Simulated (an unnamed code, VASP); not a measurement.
CoO in VASP and in the unnamed code

Contents of POSCAR:

```
CoO
1.0
    0.0000000000      2.3436418400      2.3436418400
    2.3436418400      0.0000000000      2.3436418400
    2.3436418400      2.3436418400      0.0000000000
Co O
1 1
Direct
    0.0000000000      0.0000000000      0.0000000000
    0.2500000000      0.2500000000      0.2500000000
```

The input INCAR.step1:

```
ALGO     = Normal         # electronic algorithm
EDIFF    = 1E-5           # SCF threshold, eV
ENCUT    = 520            # plane-wave cutoff, eV
GGA      = PE             # functional
ISIF     = 2              # what is computed and relaxed
ISMEAR   = -1             # smearing method
ISPIN    = 2              # spin polarisation
LASPH    = T              # aspherical terms in the spheres
LCHARG   = F              # write CHGCAR
LMAXMIX  = 4              # l up to which the mixer works
LORBIT   = 11             # projections on sites
LREAL    = F              # projectors in reciprocal space
LWAVE    = T              # write WAVECAR
MAGMOM   = 2 0            # initial moments
NBANDS   = 18             # bands
NELM     = 150            # most SCF steps
PREC     = Accurate       # precision mode
SIGMA    = 0.05           # smearing width, eV
```

INCAR.step2

```
AEXX     = 0.25           # exact-exchange fraction
ALGO     = Normal         # electronic algorithm
EDIFF    = 1E-6           # SCF threshold, eV
ENCUT    = 520            # plane-wave cutoff, eV
GGA      = PS             # functional
HFSCREEN = 0.207          # screening, 1/A
ISIF     = 2              # what is computed and relaxed
ISMEAR   = -1             # smearing method
ISPIN    = 2              # spin polarisation
ISTART   = 1            
LASPH    = T              # aspherical terms in the spheres
LCHARG   = F              # write CHGCAR
LHFCALC  = T              # exact exchange
LMAXMIX  = 4              # l up to which the mixer works
LORBIT   = 11             # projections on sites
LREAL    = F              # projectors in reciprocal space
LWAVE    = F              # write WAVECAR
MAGMOM   = 2 0            # initial moments
NBANDS   = 18             # bands
NELM     = 150            # most SCF steps
PREC     = Accurate       # precision mode
PRECFOCK = Normal       
SIGMA    = 0.05           # smearing width, eV
```

KPOINTS

```
k-points
0
Gamma
  5 5 5
```

input

```
crystal:
  lattice:
    - [0.0, 2.34364184, 2.34364184]
    - [2.34364184, 0.0, 2.34364184]
    - [2.34364184, 2.34364184, 0.0]
  atoms:
    - { symbol: Co, position: [0.0, 0.0, 0.0], spin: 2.0 }
    - { symbol: O, position: [0.25, 0.25, 0.25] }
hamiltonian:
  xc:
    exchange: hjs_pbesol
    correlation: pbesol
    exx: { coeff: 0.25, omega: 0.207 }
  pseudopotentials: { kind: paw }
magnetization:
  spin_polarized: true
kpoints:
  mp_grid: { grid: [5, 5, 5] }
  band_path:
    path:
      - [[0.0, 0.0, 0.0], [0.5, 0.0, 0.5], [0.5, 0.25, 0.75], [0.375, 0.375, 0.75], [0.0, 0.0, 0.0], [0.5, 0.5, 0.5], [0.625, 0.25, 0.625], [0.5, 0.25, 0.75], [0.5, 0.5, 0.5], [0.375, 0.375, 0.75]]
      - [[0.625, 0.25, 0.625], [0.5, 0.0, 0.5]]
    npoints: 4
scf:
  occupations: { method: fermi_dirac, width: 0.05 }
  n_extra_bands: 6
output:
  forces: true
  stress: true
  eigenvalues: true
  fatbands: false
  write_density: true
  write_potential: true
  elf: true
  volumetric_format: npy
```

Alike in both runs: functional PBEsol-based screened hybrid with a share of 0.25 of exact exchange and HFSCREEN = 0.207; k mesh 5 × 5 × 5; occupations fermi-dirac, width 0.05 eV; collinear spin.

|  | VASP | unnamed code |
| --- | --- | --- |
| version | VASP 6.6.1 | unnamed code |
| potentials or method | VASP PAW PBE potentials, release 64 (Co, O) | unnamed-code PAW |
| plane-wave cutoff (eV) | 520 | 420 |
| valence electrons in the cell | 15 | 23 |
| task | single point | band structure |

|  | VASP | unnamed code | unnamed code less VASP |
| --- | --- | --- | --- |
| gap on the k mesh at the Fermi level (eV) | 1.76 | 1.70 | -0.061 |
| least direct gap on the mesh (eV) | 1.76 | 1.70 | -0.061 |
| pressure (GPa) | -12.6 | -12.7 | -0.07 |
| net moment per atom (μB) | 1.50 | 1.50 | 0.000 |
| size of the moment on the site where the two differ most (μB) | 2.69 | 2.55 | -0.144 |

VASP's potentials were made for PBE, not for PBEsol-based screened hybrid. Site moments also hang on the region over which each program counts them. VASP's potentials hold 15 valence electrons a cell and the unnamed code's 23, so a difference there can come from the potentials and not from the codes.

The k mesh is coarse, so the values compare programs but aren't converged. Noted on the unnamed code's run: the magnetic or orbital state may not be the lowest.

How long it took:

- unnamed code: 52 s of wall time on 1 NVIDIA H100 GPU, with 2 threads of an AMD EPYC 7R13 (Zen 3).

Each time is that of a single run on a host shared with other jobs, which can slow it. A run may also have computed things that aren't shown. The unnamed code was a development build.
